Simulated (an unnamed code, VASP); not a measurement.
**NaGeBr3: VASP beside the unnamed code**

```
CELL_PARAMETERS angstrom
5.58268 0.00000 0.00000
0.00000 5.58268 0.00000
0.00000 0.00000 5.43933
ATOMIC_POSITIONS crystal
Na 0.00000 0.00000 0.00000
Ge 0.50000 0.50000 0.50000
Br 0.50000 0.50000 0.00000
Br 0.50000 0.00000 0.50000
Br 0.00000 0.50000 0.50000
```

Change from the starting cell: epitaxial xy strain +2.0%.

Alike in both runs: task single point; functional r2SCAN; k mesh 6 × 6 × 6; no spin polarisation.

```csv
,VASP,unnamed code
version,VASP 6.6.1,unnamed code
potentials or method,"VASP PAW PBE potentials, release 64 (Na_pv, Ge_d, Br)","plane waves, PAW"
plane-wave cutoff (eV),520,500
occupations,"gaussian, width 0.01 eV",fixed
valence electrons in the cell,42,44
```

|  | VASP | unnamed code | unnamed code less VASP |
| --- | --- | --- | --- |
| gap on the k mesh at the Fermi level (eV) | 0.64 | 0.63 | -0.008 |
| pressure (GPa) | -1.0 | -1.0 | +0.05 |
| traceless stress, the component that is largest in VASP (GPa) | 0.71 | 0.72 | +0.007 |

VASP's potentials were made for PBE, not for r2SCAN. VASP's potentials hold 42 valence electrons a cell and the unnamed code's 44, so a difference there can come from the potentials and not from the codes.

Cost of the runs:

|  | VASP | unnamed code |
| --- | --- | --- |
| wall time | not given | 6.2 s |
| run on | 1 core | 4 threads |
| processor | Intel Xeon 6975P-C (Granite Rapids) | Arm Neoverse V2 |
| launch command | `mpirun -np 1 vasp_std > vasp.out` | `dft run input.yaml --threads 4 --pin off --max-ram 4608MiB --backend cpu --events-out ev --progress --plain --runs-dir out` |

Each time is that of a single run on a shared host, so it is rough. A time includes anything else that the run computed. The unnamed code was a development build. These times show the scale of the cost.
